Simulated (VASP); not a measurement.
Crystal: PtBr.

```
Pt Br
1.0
     4.14383    0.00000    0.00000
    -2.07191    3.58866    0.00000
     0.00000    0.00000    6.63619
Pt Br
2 2
Cartesian
  0.0000 2.3924 0.0000
  2.0719 1.1962 3.3181
  0.0000 2.3924 2.5357
  2.0719 1.1962 5.8538
```

| Quantity | Value |
| --- | --- |
| Program | VASP 6.6.1 |
| Task | relaxation of cell and atoms |
| Functional | PBE |
| Potentials or basis | VASP PAW PBE potentials, release 64 (Pt, Br) |
| Cutoff | 600 eV |
| k mesh | 12 × 12 × 8 |
| Occupations | gaussian, width 0.1 eV |
| Spin | no spin polarisation |

At the start: pressure 3.0 GPa; volume 24.67 Å³/atom.

Problem. Where does the relaxation end?

Solution. Over 27 steps the energy falls by 40.5 meV/atom and the volume is 24.56 Å³/atom (-0.4 %); space group P6_3mc (No. 186, to 0.1 Å) before and after.

Step by step:
| step | energy change (eV) | largest force (eV/Å) | pressure (GPa) | volume (Å³) |
| --- | --- | --- | --- | --- |
| 1 | 0.0000 | 0.1243 | 3.05 | 98.69 |
| 2 | -0.0380 | 0.1142 | -1.31 | 105.54 |
| 3 | -0.0458 | 0.1196 | -0.16 | 103.43 |
| 4 | -0.0520 | 0.1286 | -0.14 | 103.39 |
| 5 | -0.0662 | 0.1649 | -0.11 | 103.23 |
| 6 | -0.0762 | 0.2735 | -0.13 | 102.80 |
| 7 | -0.0800 | 0.2820 | -0.16 | 102.73 |
| 8 | -0.0922 | 0.2974 | -0.24 | 102.51 |
| 9 | -0.1176 | 0.2767 | -0.41 | 102.06 |
| 10 | -0.1537 | 0.0415 | -0.57 | 101.10 |
| 11 | -0.1539 | 0.1125 | -0.52 | 100.76 |
| 12 | -0.1548 | 0.0277 | -0.55 | 100.94 |
| 13 | -0.1572 | 0.0669 | 0.03 | 99.77 |
| 14 | -0.1572 | 0.0702 | 0.08 | 99.67 |
| 15 | -0.1594 | 0.0089 | 0.16 | 99.08 |
| 16 | -0.1596 | 0.0466 | 0.20 | 98.80 |
| 17 | -0.1602 | 0.0534 | -0.05 | 99.02 |
| 18 | -0.1603 | 0.0567 | -0.18 | 99.14 |
| 19 | -0.1607 | 0.0360 | -0.19 | 99.10 |
| 20 | -0.1612 | 0.0096 | -0.21 | 99.03 |
| 21 | -0.1615 | 0.0117 | -0.05 | 98.73 |
| 22 | -0.1616 | 0.0133 | 0.06 | 98.51 |
| 23 | -0.1618 | 0.0110 | 0.03 | 98.42 |
| 24 | -0.1619 | 0.0242 | 0.02 | 98.36 |
| 25 | -0.1619 | 0.0226 | -0.01 | 98.36 |
| 26 | -0.1621 | 0.0173 | -0.10 | 98.35 |
| 27 | -0.1622 | 0.0065 | -0.05 | 98.26 |

Final structure:
```yaml
crystal:
  lattice:
    - [3.86842, 0.00000, 0.00000]
    - [-1.93421, 3.35015, 0.00000]
    - [0.00000, 0.00000, 7.58170]
  atoms:
    - { symbol: Pt, position: [0.33333, 0.66667, 0.03105] }
    - { symbol: Pt, position: [0.66667, 0.33333, 0.53105] }
    - { symbol: Br, position: [0.33333, 0.66667, 0.35105] }
    - { symbol: Br, position: [0.66667, 0.33333, 0.85105] }
```

Run time: the PBE cell relaxation behind this (4 atoms in its input) took 38 min (wall time) on one MPI rank of Intel Xeon 6975P-C (Granite Rapids). Launch command: `mpirun -np 1 vasp_std > vasp.out`. The host was shared with other jobs, which can slow a run.
